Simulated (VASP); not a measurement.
# SiO2 (P6_522) in VASP: notebook, part 2 of 2

VASP 6.6.1. Earlier steps stand in the parts before.

### Step 3. Single point, r2SCAN (19.78 Å³/atom)

This run uses another cell than the first one, of 19.78 Å³/atom.

POSCAR

```
SiO2
1.0
    7.5063009871      0.0000000000      0.0000000000
   -3.7531504936      6.5006473433      0.0000000000
    0.0000000000      0.0000000000      7.2953405330
Si O
6 12
Direct
    0.5300459075      0.7650229538      0.4166666667
    0.4699540925      0.2349770462      0.9166666667
    0.2349770462      0.4699540925      0.7500000000
    0.7650229538      0.2349770462      0.5833333333
    0.7650229538      0.5300459075      0.2500000000
    0.2349770462      0.7650229538      0.0833333333
    0.6149350046      0.3850649954      0.0833333333
    0.0000000000      0.6733930943      0.1666666667
    0.7701299909      0.3850649954      0.4166666667
    0.6733930943      0.6733930943      0.3333333333
    0.3266069057      0.3266069057      0.8333333333
    0.6149350046      0.2298700091      0.7500000000
    0.2298700091      0.6149350046      0.9166666667
    0.3266069057      0.0000000000      0.0000000000
    0.0000000000      0.3266069057      0.6666666667
    0.3850649954      0.7701299909      0.2500000000
    0.3850649954      0.6149350046      0.5833333333
    0.6733930943      0.0000000000      0.5000000000
```

INCAR.step1

```
PREC = Accurate ; ENCUT = 660
ISMEAR = 0 ; SIGMA = 0.02
LREAL = F ; LASPH = T
NELM = 120 ; NBANDS = 63
GGA = PE ; ALGO = Normal
EDIFF = 1E-5 ; LWAVE = T
LCHARG = F ; GGA_COMPAT = F
```

INCAR.step2

```
PREC = Accurate ; ENCUT = 660
EDIFF = 1E-6 ; ISMEAR = 0
SIGMA = 0.02 ; LREAL = F
LASPH = T ; NELM = 120
ALGO = Normal ; ISIF = 2
LWAVE = F ; LCHARG = F
METAGGA = R2SCAN ; LMIXTAU = T
NBANDS = 63 ; ISTART = 1
GGA_COMPAT = F
```

KPOINTS

```
regular mesh
0
Gamma
  6 6 4
```

Potentials or basis: VASP PAW PBE potentials, release 64 (Si, O).

The run is started by

```
cat potpaw_PBE.64/Si/POTCAR potpaw_PBE.64/O/POTCAR > POTCAR
cp INCAR.step1 INCAR
mpirun -np 1 vasp_std > vasp.out
cp INCAR.step2 INCAR
mpirun -np 1 vasp_std > vasp.out
```

OUTCAR:

```text
PREC = Accurate
   ENCUT = 660
   EDIFF = 1E-6
   ISMEAR = 0
   LREAL = F
   LASPH = T
   NELM = 120
   ISIF = 2
   METAGGA = R2SCAN
   ISTART = 1

 ion  position               nearest neighbor table
   1  0.530  0.765  0.417-  17 1.64  16 1.64  18 1.66  10 1.66
   2  0.470  0.235  0.917-   7 1.64  12 1.64  14 1.66  11 1.66
   3  0.235  0.470  0.750-  17 1.64  13 1.64  15 1.66  11 1.66
   4  0.765  0.235  0.583-   9 1.64  12 1.64  18 1.66  15 1.66
   5  0.765  0.530  0.250-   7 1.64   9 1.64   8 1.66  10 1.66
   6  0.235  0.765  0.083-  13 1.64  16 1.64  14 1.66   8 1.66
   7  0.615  0.385  0.083-   2 1.64   5 1.64
[... 1564 lines left out ...]
  Total      -24.1843475    -24.1843475    -24.1835880      0.0000000     -0.0000000      0.0000000
  in kB     -108.8470861   -108.8470861   -108.8436675      0.0000000     -0.0000000      0.0000000
  external PRESSURE =    -108.8459466 kB  Pullay stress =       0.0000000 kB

 VOLUME and BASIS-vectors are now :
 -----------------------------------------------------------------------------
  energy-cutoff  :      660.00
  volume of cell :      355.98
      direct lattice vectors                 reciprocal lattice vectors
     7.506300987  0.000000000  0.000000000     0.133221410  0.076915417  0.000000000
    -3.753150494  6.500647343  0.000000000     0.000000000  0.153830834  0.000000000
     0.000000000  0.000000000  7.295340533     0.000000000  0.000000000  0.137073793

 POSITION                                       TOTAL-FORCE (eV/Angst)
 -----------------------------------------------------------------------------------
      1.10744      4.97314      3.03973         0.010681      0.006167     -0.000000
      2.64571      1.52750      6.68740        -0.010681     -0.006167      0.000000
     -0.00000      3.05501      5.47151         0.000000     -0.012333      0.000000
      4.86059      1.52750      4.25562         0.010681     -0.006167     -0.000000
      3.75315      3.44564      1.82384        -0.000000      0.012333     -0.000000
     -1.10744      4.97314      0.60795        -0.010681      0.006167     -0.000000
[... 10 lines left out ...]
      0.58247      3.99748      4.25562         0.001904     -0.001100      0.000000
      5.05469      0.00000      3.64767        -0.009390     -0.000000      0.000000
 -----------------------------------------------------------------------------------
    total drift:                                0.000003     -0.000002     -0.000000

  FREE ENERGIE OF THE ION-ELECTRON SYSTEM (eV)
  ---------------------------------------------------
  free  energy   TOTEN  =      -177.5440157175 eV

  energy  without entropy=     -177.5440157175  energy(sigma->0) =     -177.54401572
```

OUTCAR.step1:

```text
PREC = Accurate
   ENCUT = 660
   ISMEAR = 0
   LREAL = F
[... 1596 lines left out ...]
      3.75315      3.44564      1.82384        -0.000000      0.022627      0.000000
     -1.10744      4.97314      0.60795        -0.019596      0.011314      0.000000
[... 10 lines left out ...]
      0.58247      3.99748      4.25562         0.018666     -0.010777     -0.000000
      5.05469      0.00000      3.64767         0.103940     -0.000000      0.000000
 -----------------------------------------------------------------------------------
    total drift:                                0.000003     -0.000002     -0.000000

  FREE ENERGIE OF THE ION-ELECTRON SYSTEM (eV)
  ---------------------------------------------------
  free  energy   TOTEN  =      -141.7853643104 eV

  energy  without entropy=     -141.7853643104  energy(sigma->0) =     -141.78536431
```

It took 45 min on 1 thread of Intel Xeon Platinum 8488C (Sapphire Rapids), shared host; peak memory 0.91 GiB.

Results:

```
Free energy            : -177.5440 eV
Pressure               : -10.9 GPa
Largest force          : 0.012 eV/Å
Band gap on the k mesh : 5.97 eV (least direct gap 6.15 eV)
```

Forces in eV/Å, atoms in the order of the input:
```
Si   0.011  0.006  0.000
Si  -0.011 -0.006  0.000
Si   0.000 -0.012  0.000
Si   0.011 -0.006  0.000
Si   0.000  0.012  0.000
Si  -0.011  0.006  0.000
O   -0.002  0.001  0.000
O    0.005 -0.008  0.000
O    0.002  0.001  0.000
O   -0.005 -0.008  0.000
O    0.005  0.008  0.000
O    0.000 -0.002  0.000
O   -0.002 -0.001  0.000
O    0.009  0.000  0.000
O   -0.005  0.008  0.000
O    0.000  0.002  0.000
O    0.002 -0.001  0.000
O   -0.009  0.000  0.000
```

Caveat: the cell stands under tension; the PAW data sets were made with another functional, which shifts forces and pressure a little.

### Step 4. Single point, r2SCAN (16.90 Å³/atom)

This run uses another cell than the first one, of 16.90 Å³/atom.

POSCAR

```
SiO2
1.0
    7.1895589190      0.0000000000      0.0000000000
   -3.5947794595      6.2263406658      0.0000000000
    0.0000000000      0.0000000000      6.7956060200
Si O
6 12
Direct
    0.5367833271      0.7683916635      0.4166666667
    0.4632166729      0.2316083365      0.9166666667
    0.2316083365      0.4632166729      0.7500000000
    0.7683916635      0.2316083365      0.5833333333
    0.7683916635      0.5367833271      0.2500000000
    0.2316083365      0.7683916635      0.0833333333
    0.6098871474      0.3901128526      0.0833333333
    0.0000000000      0.6906338603      0.1666666667
    0.7802257052      0.3901128526      0.4166666667
    0.6906338603      0.6906338603      0.3333333333
    0.3093661397      0.3093661397      0.8333333333
    0.6098871474      0.2197742948      0.7500000000
    0.2197742948      0.6098871474      0.9166666667
    0.3093661397      0.0000000000      0.0000000000
    0.0000000000      0.3093661397      0.6666666667
    0.3901128526      0.7802257052      0.2500000000
    0.3901128526      0.6098871474      0.5833333333
    0.6906338603      0.0000000000      0.5000000000
```

INCAR.step1

```
PREC = Accurate
ENCUT = 660
ISMEAR = 0
SIGMA = 0.02
LREAL = F
LASPH = T
NELM = 120
NBANDS = 63
GGA = PE
ALGO = Normal
EDIFF = 1E-5
LWAVE = T
LCHARG = F
GGA_COMPAT = F
```

INCAR.step2

```
PREC = Accurate
ENCUT = 660
EDIFF = 1E-6
ISMEAR = 0
SIGMA = 0.02
LREAL = F
LASPH = T
NELM = 120
ALGO = Normal
ISIF = 2
LWAVE = F
LCHARG = F
METAGGA = R2SCAN
LMIXTAU = T
NBANDS = 63
ISTART = 1
GGA_COMPAT = F
```

KPOINTS

```
Automatic mesh
0
Gamma
  6 6 4
```

The run is started by

```
cat potpaw_PBE.64/Si/POTCAR potpaw_PBE.64/O/POTCAR > POTCAR
cp INCAR.step1 INCAR
mpirun -np 1 vasp_std > vasp.out
cp INCAR.step2 INCAR
mpirun -np 1 vasp_std > vasp.out
```

Wall time 55 min (1 thread of Oxide Virtual Turin-like, shared host); peak memory 0.74 GiB.

It converged, with:

```yaml
Free_energy: -178.1189 eV
Pressure: 8.8 GPa
Largest_force: 0.027 eV/Å
Band_gap_on_the_k_mesh: 6.43 eV (least direct gap 6.57 eV)
```

Forces on the atoms (eV/Å):
```
Si   0.023  0.013  0.000
Si  -0.023 -0.013  0.000
Si   0.000 -0.027  0.000
Si   0.023 -0.013  0.000
Si   0.000  0.027  0.000
Si  -0.023  0.013  0.000
O    0.005 -0.003  0.000
O    0.011 -0.020  0.000
O   -0.005 -0.003  0.000
O   -0.011 -0.020  0.000
O    0.011  0.020  0.000
O    0.000  0.006  0.000
O    0.005  0.003  0.000
O    0.023  0.000  0.000
O   -0.011  0.020  0.000
O    0.000 -0.006  0.000
O   -0.005  0.003  0.000
O   -0.023  0.000  0.000
```

Levels at points of the mesh, in eV from the valence-band top:
| k point | band 45 | band 46 | band 47 | band 48 | band 49 | band 50 | band 51 | band 52 |
| --- | --- | --- | --- | --- | --- | --- | --- | --- |
| (0.00, 0.00, 0.00) | -0.41 | -0.26 | -0.13 | -0.13 | 6.43 | 9.30 | 9.30 | 10.31 |
| (0.50, 0.00, 0.00) | -0.45 | -0.21 | -0.08 | -0.03 | 7.68 | 7.81 | 9.29 | 9.62 |
| (0.00, 0.00, 0.50) | -0.25 | -0.25 | -0.22 | -0.22 | 7.57 | 7.57 | 10.07 | 10.07 |
| (0.50, 0.00, 0.50) | -0.15 | -0.15 | -0.04 | -0.04 | 8.51 | 8.51 | 8.77 | 8.77 |

Caveat: the cell stands under pressure; the PAW data sets were made with another functional, which shifts forces and pressure a little.

### Step 5. The runs side by side

| cell | gap on the mesh (eV) | pressure (GPa) | largest force (eV/Å) |
| --- | --- | --- | --- |
| a = 7.154, b = 7.154, c = 6.424 Å, angles 90.0, 90.0, 120.0°, 18 atoms, atomic positions A | 6.32 | 19.1 | 0.04 |
| a = 7.506, b = 7.506, c = 7.295 Å, angles 90.0, 90.0, 120.0°, 18 atoms, atomic positions B | 5.97 | -10.9 | 0.01 |
| a = 7.190, b = 7.190, c = 6.796 Å, angles 90.0, 90.0, 120.0°, 18 atoms, atomic positions C | 6.43 | 8.8 | 0.03 |

Alike in all rows: task single point; level r2SCAN; potentials or basis VASP PAW PBE potentials, release 64 (Si, O); no spin polarisation; k mesh 6 × 6 × 4; cutoff (eV) 660; smearing gaussian 0.02 eV.

Caveats: the PAW data sets were made with another functional, which shifts forces and pressure a little; the cell stands under pressure (at least some runs); the cell stands under tension (at least some runs).

Total energies depend on the potentials used, so only differences within one code and one set of settings carry meaning.
